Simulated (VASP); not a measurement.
# BAsI6 (R-3) in VASP: further runs

BAsI6 is run at these levels: PBEsol, r2SCAN+rVV10; tasks: single point.

Everything below comes from runs of VASP 6.6.1. Logs are shortened: lines on timing, memory, paths and dates and some standing lists are left out, and cuts for length are marked.

## Step 1: The cell of the first run

Symmetry: R-3, No. 148, trigonal system. Conventional cell: a = 9.528 Å, b = 9.528 Å, c = 10.766 Å, α = 90.00°, β = 90.00°, γ = 120.00°. Within 4.4 Å of B (site symmetry -3) lie 12 I at 3.25 to 4.36 Å. Within 3.7 Å of As (site symmetry -3) lie 6 I at 2.84 Å. Within 3.7 Å of I (site symmetry 1) lie 1 As at 2.84 Å and 1 B at 3.25 Å and 2 I at 3.26 Å.

## Step 2: Single point, PBEsol

The input, INCAR:

```
SYSTEM = BAsI6
PREC = Accurate
ENCUT = 520
EDIFF = 1E-6
ISMEAR = -1
SIGMA = 0.03
LREAL = .FALSE.
LASPH = .TRUE.
NELM = 80
ALGO = Normal
ISIF = 2
LWAVE = .FALSE.
LCHARG = .FALSE.
GGA = PS
NBANDS = 35
```

The input, KPOINTS:

```
regular mesh
0
G
  4 4 4
  0 0 0
```

The input, POSCAR:

```
BAsI6
1.0
    4.7642267247      2.7506275820      3.5887739797
   -4.7642267247      2.7506275820      3.5887739797
    0.0000000000     -5.5012551640      3.5887739797
B As I
1 1 6
Direct
    0.0000000000      0.0000000000      0.0000000000
    0.5000000000      0.5000000000      0.5000000000
    0.6190592631      0.2397940895      0.1732599474
    0.2397940895      0.1732599474      0.6190592631
    0.8267400526      0.3809407369      0.7602059105
    0.7602059105      0.8267400526      0.3809407369
    0.3809407369      0.7602059105      0.8267400526
    0.1732599474      0.6190592631      0.2397940895
```

Potentials or basis: VASP PAW PBE potentials, release 64 (B, As, I).

The run is started by

```sh
cat potpaw_PBE.64/B/POTCAR potpaw_PBE.64/As/POTCAR potpaw_PBE.64/I/POTCAR > POTCAR
mpirun -np 1 vasp_std > vasp.out
```

OUTCAR:

```text
SYSTEM = BAsI6
   PREC = Accurate
   ENCUT = 520
   EDIFF = 1E-6
   ISMEAR = -1
   LREAL = .FALSE.
   LASPH = .TRUE.
   NELM = 80
   ISIF = 2
   GGA = PS

 ion  position               nearest neighbor table
   1  0.000  0.000  0.000-
   2  0.500  0.500  0.500-   5 2.84   8 2.84   7 2.84   3 2.84   4 2.84   6 2.84
   3  0.619  0.240  0.173-   2 2.84   6 3.26   5 3.26
   4  0.240  0.173  0.619-   2 2.84   5 3.26   7 3.26
   5  0.827  0.381  0.760-   2 2.84   4 3.26   3 3.26
   6  0.760  0.827  0.381-   2 2.84   8 3.26   3 3.26
   7  0.381  0.760  0.827-   2 2.84   4 3.26   8 3.26
   8  0.173  0.619  0.240-   2 2.84   6 3.26   7 3.26

  LATTYP: Found a trigonal (rhomboedric) cell.
 ALAT       =     6.5683412713
 COS(alpha) =    -0.0522124081

  Lattice vectors:

 A1 = (   4.7642267247,   2.7506275820,   3.5887739797)
 A2 = (  -4.7642267247,   2.7506275820,   3.5887739797)
 A3 = (   0.0000000000,  -5.5012551640,   3.5887739797)

Analysis of symmetry for initial positions (statically):
=====================================================================
 Subroutine PRICEL returns:
 Original cell was already a primitive cell.

 Routine SETGRP: Setting up the symmetry group for a
 trigonal (rhombohedral) supercell.

 Subroutine GETGRP returns: Found  6 space group operations
 (whereof  6 operations were pure point group operations)
 out of a pool of 12 trial point group operations.

The static configuration has the point symmetry S_6 .

Analysis of symmetry for dynamics (positions and initial velocities):
=====================================================================
 Subroutine PRICEL returns:
 Original cell was already a primitive cell.

 Routine SETGRP: Setting up the symmetry group for a
 trigonal (rhombohedral) supercell.

 Subroutine GETGRP returns: Found  6 space group operations
 (whereof  6 operations were pure point group operations)
 out of a pool of 12 trial point group operations.

The dynamic configuration has the point symmetry S_6 .

 Subroutine INISYM returns: Found  6 space group operations
 (whereof  6 operations are pure point group operations),
 and found     1 'primitive' translations

----------------------------------------------------------------------------------------

                                     Primitive cell

  volume of cell :     282.1770

  direct lattice vectors                    reciprocal lattice vectors
     4.764226725  2.750627582  3.588773980     0.104948826  0.060592233  0.092882231
    -4.764226725  2.750627582  3.588773980    -0.104948826  0.060592233  0.092882231
     0.000000000 -5.501255164  3.588773980     0.000000000 -0.121184466  0.092882231

  length of vectors
     6.568341271  6.568341271  6.568341271     0.152685243  0.152685243  0.152685243

  position of ions in fractional coordinates (direct lattice)
     0.000000000  0.000000000  0.000000000
     0.500000000  0.500000000  0.500000000
     0.619059263  0.239794090  0.173259947
     0.239794090  0.173259947  0.619059263
     0.826740053  0.380940737  0.760205910
     0.760205910  0.826740053  0.380940737
     0.380940737  0.760205910  0.826740053
     0.173259947  0.619059263  0.239794090

  ion indices of the primitive-cell ions
   primitive index   ion index
                 1           1
                 2           2
                 3           3
                 4           4
                 5           5
                 6           6
                 7           7
                 8           8

----------------------------------------------------------------------------------------

 KPOINTS: regular mesh

Automatic generation of k-mesh.
 Grid dimensions read from file:
 generate k-points for:    4    4    4

 Generating k-lattice:

  Cartesian coordinates                     Fractional coordinates (reciprocal lattice)
     0.026237206  0.015148058  0.023220558     0.250000000  0.000000000 -0.000000000
    -0.026237206  0.015148058  0.023220558     0.000000000  0.250000000 -0.000000000
     0.000000000 -0.030296116  0.023220558    -0.000000000 -0.000000000  0.250000000

  Length of vectors
     0.038171311  0.038171311  0.038171311

  Shift w.r.t. Gamma in fractional coordinates (k-lattice)
     0.000000000  0.000000000  0.000000000

 Subroutine IBZKPT returns following result:
 ===========================================

 Found     14 irreducible k-points:

 Following reciprocal coordinates:
            Coordinates               Weight
  0.000000  0.000000  0.000000      1.000000
  0.250000 -0.000000  0.000000      6.000000
  0.500000 -0.000000  0.000000      3.000000
  0.250000  0.250000  0.000000      6.000000
  0.500000  0.250000 -0.000000      6.000000
  0.500000  0.000000 -0.250000      6.000000
 -0.250000  0.250000  0.000000      6.000000
  0.500000  0.500000  0.000000      3.000000
  0.250000  0.250000  0.250000      2.000000
  0.500000  0.250000  0.250000      6.000000
 -0.250000  0.250000  0.250000      6.000000
  0.500000  0.500000  0.250000      6.000000
 -0.250000  0.500000  0.250000      6.000000
  0.500000  0.500000  0.500000      1.000000
   k-points           NKPTS =     14   k-points in BZ     NKDIM =     14   number of bands    NBANDS=     35
   number of dos      NEDOS =    301   number of ions     NIONS =      8
   total plane-waves  NPLWV = 125000
   dimension x,y,z NGX =    50 NGY =   50 NGZ =   50
   dimension x,y,z NGXF=   100 NGYF=  100 NGZF=  100
   ions per type =               1   1   6
   NGX,Y,Z   is equivalent  to a cutoff of  12.66, 12.66, 12.66 a.u.
   NGXF,Y,Z  is equivalent  to a cutoff of  25.31, 25.31, 25.31 a.u.
 SYSTEM =  BAsI6
   PREC   = accura    normal or accurate (medium, high low for compatibility)
   ISTART =      0    job   : 0-new  1-cont  2-samecut
   ICHARG =      2    charge: 1-file 2-atom 10-const
   ISPIN  =      1    spin polarized calculation?
   LNONCOLLINEAR =      F non collinear calculations
   LSORBIT =      F    spin-orbit coupling
   LASPH  =      T    aspherical Exc in radial PAW
   ENCUT  =  520.0 eV  38.22 Ry    6.18 a.u.  12.21 12.21 12.21*2*pi/ulx,y,z
   NELM   =     80;   NELMIN=  2; NELMDL= -5     # of ELM steps
   EDIFF  = 0.1E-05   stopping-criterion for ELM
   LREAL  =      F    real-space projection
   EDIFFG = 0.1E-04   stopping-criterion for IOM
   NSW    =      0    number of steps for IOM
   IBRION =     -1    ionic relax: 0-MD 1-quasi-New 2-CG
   NFREE  =      0    steps in history (QN), initial steepest desc. (CG)
   ISIF   =      2    stress and relaxation
   ISYM   =      2    0-nonsym 1-usesym 2-fastsym
   POTIM  = 0.5000    time-step for ionic-motion
   TEBEG  =    0.0;   TEEND  =   0.0 temperature during run
   PSTRESS=    0.0 pullay stress
   NELECT =      50.0000    total number of electrons
   NUPDOWN=      -1.0000    fix difference up-down
   EMIN   =  10.00;   EMAX   =-10.00  energy-range for DOS
   EFERMI =   0.00;   METHOD = LEGACY
   ISMEAR =    -1;   SIGMA  =   0.03  broadening in eV -4-tet -1-fermi 0-gaus
   EFERMI_NEDOS =   21; number of points for ismear=-14 and -15
   IALGO  =     38    algorithm
   IMIX   =      4    mixing-type and parameters
     AMIX     =   0.40;   BMIX     =  1.00
     AMIX_MAG =   1.60;   BMIX_MAG =  1.00
  volume/ion in A,a.u.               =      35.27       238.03
  Fermi-wavevector in a.u.,A,eV,Ry     =   0.919513  1.737627 11.503770  0.845503
  Thomas-Fermi vector in A             =   2.044715
   LORBIT       =      0    0 simple, 1 ext, 2 COOP (PROOUT), +10 PAW based schemes
   GGA     = PS    functional components
   LHFCALC =     F    Hartree Fock is set to
   AEXX    =    0.0000 exact exchange contribution
   IVDW    =     0    specifies the selected vdW correction
   LEPSILON=     F    determine dielectric tensor
   LRPA    =     F    only Hartree local field effects (RPA)
 non-spin polarized calculation
  energy-cutoff  :      520.00
  volume of cell :      282.18
 maximum number of plane-waves:      7620
 NGX is ok and might be reduce to    50

 number of electron      49.9999993 magnetization

 Free energy of the ion-electron system (eV)
  ---------------------------------------------------
  ext. energy  EPLUGINS =         0.00000000
  ---------------------------------------------------
  free energy    TOTEN  =       -17.56573512 eV

  energy without entropy =      -17.56511553  energy(sigma->0) =      -17.56542533

 E-fermi :   3.3847     XC(G=0):  -8.5941

 val. band max:        3.2424307303   @ k =   0.5000  -0.0000   0.0000
 cond. band min:       3.5548808043   @ k =   0.5000   0.5000   0.0000
 fundamental gap:      0.3124500740
 Fermi energy:         3.3847496868

 k-point     1 :       0.0000    0.0000    0.0000
  band No.  band energies     occupation
      1     -10.6002      2.00000
      2      -9.2774      2.00000
      3      -9.2774      2.00000
      4      -8.6399      2.00000
      5      -8.6399      2.00000
      6      -8.5502      2.00000
[... 27 lines left out ...]
     34       9.6399      0.00000
     35       9.8475      0.00000

 k-point     2 :       0.2500   -0.0000    0.0000
  band No.  band energies     occupation
      1     -10.4924      2.00000
      2      -9.4835      2.00000
      3      -9.2116      2.00000
      4      -8.7810      2.00000
      5      -8.7163      2.00000
      6      -8.4366      2.00000
[... 27 lines left out ...]
     34       9.1413      0.00000
     35       9.4159      0.00000
[... 416 lines left out ...]
     34       8.9276      0.00000
     35       9.2002      0.00000

 k-point    14 :       0.5000    0.5000    0.5000
  band No.  band energies     occupation
      1      -9.8299      2.00000
      2      -9.6030      2.00000
      3      -9.3063      2.00000
      4      -9.3063      2.00000
      5      -8.8569      2.00000
      6      -8.8569      2.00000
[... 27 lines left out ...]
     34       8.6103      0.00000
     35       9.0127      0.00000

------------------------ aborting loop because EDIFF is reached ----------------------------------------

  FORCE on cell =-STRESS in cart. coord.  units (eV):
  Direction    XX          YY          ZZ          XY          YZ          ZX
  --------------------------------------------------------------------------------------
  -------------------------------------------------------------------------------------
  Total        0.0333840      0.0333840      0.0404679      0.0000001      0.0000000      0.0000000
  in kB        0.1895515      0.1895515      0.2297733      0.0000008      0.0000000      0.0000000
  external PRESSURE =       0.2029588 kB  Pullay stress =       0.0000000 kB

 VOLUME and BASIS-vectors are now :
 -----------------------------------------------------------------------------
  energy-cutoff  :      520.00
  volume of cell :      282.18
      direct lattice vectors                 reciprocal lattice vectors
     4.764226725  2.750627582  3.588773980     0.104948826  0.060592233  0.092882231
    -4.764226725  2.750627582  3.588773980    -0.104948826  0.060592233  0.092882231
     0.000000000 -5.501255164  3.588773980     0.000000000 -0.121184466  0.092882231

 POSITION                                       TOTAL-FORCE (eV/Angst)
 -----------------------------------------------------------------------------------
      0.00000      0.00000      0.00000         0.000000      0.000000     -0.000000
      0.00000      0.00000      5.38316         0.000000      0.000000     -0.000000
      1.80691      1.40924      3.70402         0.007981      0.007024     -0.005457
      0.31698     -2.26945      3.70402         0.002092     -0.010424     -0.005457
      2.12389     -0.86021      7.06230         0.010074     -0.003400      0.005457
     -0.31698      2.26945      7.06230        -0.002092      0.010424      0.005457
     -1.80691     -1.40924      7.06230        -0.007981     -0.007024      0.005457
     -2.12389      0.86021      3.70402        -0.010074      0.003400     -0.005457
 -----------------------------------------------------------------------------------
    total drift:                                0.000000     -0.000000      0.000000

  FREE ENERGIE OF THE ION-ELECTRON SYSTEM (eV)
  ---------------------------------------------------
  free  energy   TOTEN  =       -17.5657351175 eV

  energy  without entropy=      -17.5651155348  energy(sigma->0) =      -17.56542533
```

Wall time 2.2 min (1 thread of Intel Xeon Platinum 8259CL at 2.50GHz (Skylake/Cascade Lake), shared host); peak memory 0.41 GiB.

Results:

| Item | Value |
| --- | --- |
| Free energy | -17.5657 eV |
| Pressure | 0.0 GPa |
| Largest force | 0.012 eV/Å |
| Band gap on the k mesh | 0.31 eV (least direct gap 0.47 eV) |

Forces on the atoms (eV/Å):
```
B    0.000  0.000  0.000
As   0.000  0.000  0.000
I    0.008  0.007 -0.005
I    0.002 -0.010 -0.005
I    0.010 -0.003  0.005
I   -0.002  0.010  0.005
I   -0.008 -0.007  0.005
I   -0.010  0.003 -0.005
```

Caveat: semilocal functionals underestimate gaps, and a narrow one can read as zero; the PAW data sets were made with another functional, which shifts forces and pressure a little; spin-orbit coupling is left out, which moves the levels of the heavy elements. A k mesh can miss the band edges.

## Step 3: Single point, r2SCAN+rVV10

This run uses another cell than the first one, of 36.07 Å³/atom.

The input, POSCAR:

```
BAsI6
1.0
    4.8434358482      2.7963589908      3.5507657200
   -4.8434358482      2.7963589908      3.5507657200
    0.0000000000     -5.5927179816      3.5507657200
B As I
1 1 6
Direct
    0.0000000000      0.0000000000      0.0000000000
    0.5000000000      0.5000000000      0.5000000000
    0.6128953535      0.2450902627      0.1680991600
    0.2450902627      0.1680991600      0.6128953535
    0.8319008400      0.3871046465      0.7549097373
    0.7549097373      0.8319008400      0.3871046465
    0.3871046465      0.7549097373      0.8319008400
    0.1680991600      0.6128953535      0.2450902627
```

The input, INCAR.step1:

```
  PREC = Accurate
  ENCUT = 520
  ISMEAR = -1
  SIGMA = 0.03
  LREAL = F
  LASPH = T
  NELM = 100
  NBANDS = 35
  GGA = PE
  ALGO = Normal
  EDIFF = 1E-4
  LWAVE = T
  LCHARG = F
```

The input, INCAR.step2:

```
  PREC = Accurate
  ENCUT = 520
  EDIFF = 1E-7
  ISMEAR = -1
  SIGMA = 0.03
  LREAL = F
  LASPH = T
  NELM = 100
  ALGO = Normal
  ISIF = 2
  LWAVE = F
  LCHARG = F
  METAGGA = R2SCAN
  LMIXTAU = T
  LUSE_VDW = T
  IVDW_NL = 2
  BPARAM = 11.95
  CPARAM = 0.0093
  NBANDS = 35
  ISTART = 1
```

The input, KPOINTS:

```
regular mesh
0
Gamma
  4 4 4
```

Potentials or basis: VASP PAW PBE potentials, release 64 (B, As, I).

The run is started by

```sh
cat potpaw_PBE.64/B/POTCAR potpaw_PBE.64/As/POTCAR potpaw_PBE.64/I/POTCAR > POTCAR
cp INCAR.step1 INCAR
mpirun -np 1 vasp_std > vasp.out
cp INCAR.step2 INCAR
mpirun -np 1 vasp_std > vasp.out
```

Run time: 15 min. Hardware: 1 thread of Intel Xeon Platinum 8259CL at 2.50GHz (Skylake/Cascade Lake), shared host; peak memory 0.88 GiB.

It converged, with:

- Free energy: -162.6742 eV
- Pressure: 0.1 GPa
- Largest force: 0.009 eV/Å
- Band gap on the k mesh: 0.24 eV (least direct gap 0.40 eV)

Forces in eV/Å, atoms in the order of the input:
```
B    0.000  0.000  0.000
As   0.000  0.000  0.000
I    0.001  0.004 -0.008
I    0.003 -0.003 -0.008
I    0.004  0.001  0.008
I   -0.003  0.003  0.008
I   -0.001 -0.004  0.008
I   -0.004 -0.001 -0.008
```

Levels at points of the mesh, in eV from the valence-band top:
| k point | band 22 | band 23 | band 24 | band 25 | band 26 | band 27 | band 28 | band 29 |
| --- | --- | --- | --- | --- | --- | --- | --- | --- |
| (0.00, 0.00, 0.00) | -1.14 | -0.98 | -0.15 | -0.15 | 0.75 | 0.86 | 1.54 | 1.54 |
| (0.50, 0.00, 0.00) | -1.09 | -0.87 | -0.30 | 0.00 | 0.41 | 1.07 | 1.84 | 1.97 |
| (0.50, 0.50, 0.00) | -0.80 | -0.61 | -0.56 | -0.26 | 0.27 | 1.01 | 1.07 | 1.31 |
| (0.50, 0.50, 0.50) | -0.97 | -0.52 | -0.52 | -0.45 | 0.31 | 1.34 | 1.91 | 1.91 |

Caveat: semilocal functionals underestimate gaps, and a narrow one can read as zero; the PAW data sets were made with another functional, which shifts forces and pressure a little; spin-orbit coupling is left out, which moves the levels of the heavy elements. A k mesh can miss the band edges.
